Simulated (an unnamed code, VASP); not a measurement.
Si3Br: VASP beside the unnamed code

```
Si Br
1.0
     4.75915    0.00000    0.00000
     0.00000    5.91989    0.00000
     0.00000    0.00000    5.00812
Si Br
6 2
Direct
  0.00000 0.25000 0.16700
  0.00000 0.75000 0.16700
  0.50000 0.75000 0.83300
  0.50000 0.25000 0.83300
  0.50000 0.00000 0.33000
  0.00000 0.50000 0.67000
  0.00000 0.00000 0.67000
  0.50000 0.50000 0.33000
```

Alike in both runs: task relaxation of cell and atoms; functional PBE; k mesh 4 × 4 × 4; occupations gaussian, width 0.1 eV; no spin polarisation.

```csv
,VASP,unnamed code
version,VASP 6.6.1,unnamed code
potentials or method,"VASP PAW PBE potentials, release 64 (Si, Br), cutoff 600 eV","scalar-relativistic, plane waves, PAW"
valence electrons in the cell,38,38
```

|  | VASP | unnamed code | unnamed code less VASP |
| --- | --- | --- | --- |
| gap on the k mesh at the Fermi level, each at its own relaxed structure (eV) | none | none | - |
| relaxed volume (Å³/atom) | 24.36 | 24.66 | +0.300 |
| relaxed cell length with the largest relative difference (Å) | 6.190 | 6.249 | +0.0599 |

A gap of «none» marks a metal or a gap that the smearing closes.

Noted on VASP's run: the volume moved by over 15 %.

Cost of the runs:

- unnamed code: 135 s of wall time on 1 thread of an Arm Neoverse V2, started by `dft run input.yaml --threads 1 --pin off --max-ram 2560MiB --backend cpu --events-out ev --progress --plain --runs-dir out`.

Each run was timed once on a host shared with other jobs, which can slow it. The unnamed code's time covers its whole relaxation, of 19 steps. The unnamed code was a development build. These times show the scale of the cost.
